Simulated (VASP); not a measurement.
Here is a VASP 6.6.1 calculation.

INCAR

```
SYSTEM = TePbS4
PREC     = Accurate       ! precision mode
ENCUT    = 500            ! plane-wave cutoff, eV
EDIFF    = 1E-6           ! SCF threshold, eV
ISMEAR   = 0              ! smearing method
SIGMA    = 0.15           ! smearing width, eV
LREAL    = .False.        ! projectors in reciprocal space
LASPH    = .True.         ! aspherical terms in the spheres
NELM     = 120            ! most SCF steps
ALGO     = Normal         ! electronic algorithm
ISIF     = 2              ! what is computed and relaxed
LWAVE    = .False.        ! write WAVECAR
LCHARG   = .True.         ! write CHGCAR
GGA      = PE             ! functional
LELF     = .True.         ! ELF
LVHAR    = .True.       
NBANDS   = 31             ! bands
GGA_COMPAT= .False.
```

Contents of KPOINTS:

```
regular mesh
0
Gamma
  3 3 2
  0 0 0
```

File POSCAR:

```
TePbS4
1.0
    5.3812019499      0.0000000000      0.0000000000
   -2.6906009750      4.6602575915      0.0000000000
    0.0000000000      0.0000000000      6.7157769767
Te Pb S
1 1 4
Direct
    0.0000000000      0.0000000000      0.5000000000
    0.0000000000      0.0000000000      0.0000000000
    0.3333333333      0.6666666667      0.8517957134
    0.6666666667      0.3333333333      0.8517957134
    0.6666666667      0.3333333333      0.1482042866
    0.3333333333      0.6666666667      0.1482042866
```

Potentials or basis: VASP PAW PBE potentials, release 64 (Te, Pb_d, S).

The run is started by

```console
$ cat potpaw_PBE.64/Te/POTCAR potpaw_PBE.64/Pb_d/POTCAR potpaw_PBE.64/S/POTCAR > POTCAR
$ mpirun -np 1 vasp_std > vasp.out
```

Problem. Estimate the largest force.

Solution. 0.153 eV/Å.

Problem. Predict the band gap on the k mesh.

Solution. Zero (bands 22 and 23 overlap by 0.31 eV).

Problem. Predict the pressure.

Solution. -0.5 GPa.

Stress tensor (GPa, compression positive):
```
-0.26  0.00  0.00
 0.00 -0.26  0.00
 0.00  0.00 -0.83
```

Caveat: the k points lie up to 0.47 Å⁻¹ apart; semilocal functionals underestimate gaps, and a narrow one can read as zero; spin-orbit coupling is left out, which moves the levels of the heavy elements.

Time and hardware: the PBE single point behind this (6 atoms in its input) took 37 s (wall time) on one MPI rank of Intel Xeon 8481C. The host was shared with other jobs.
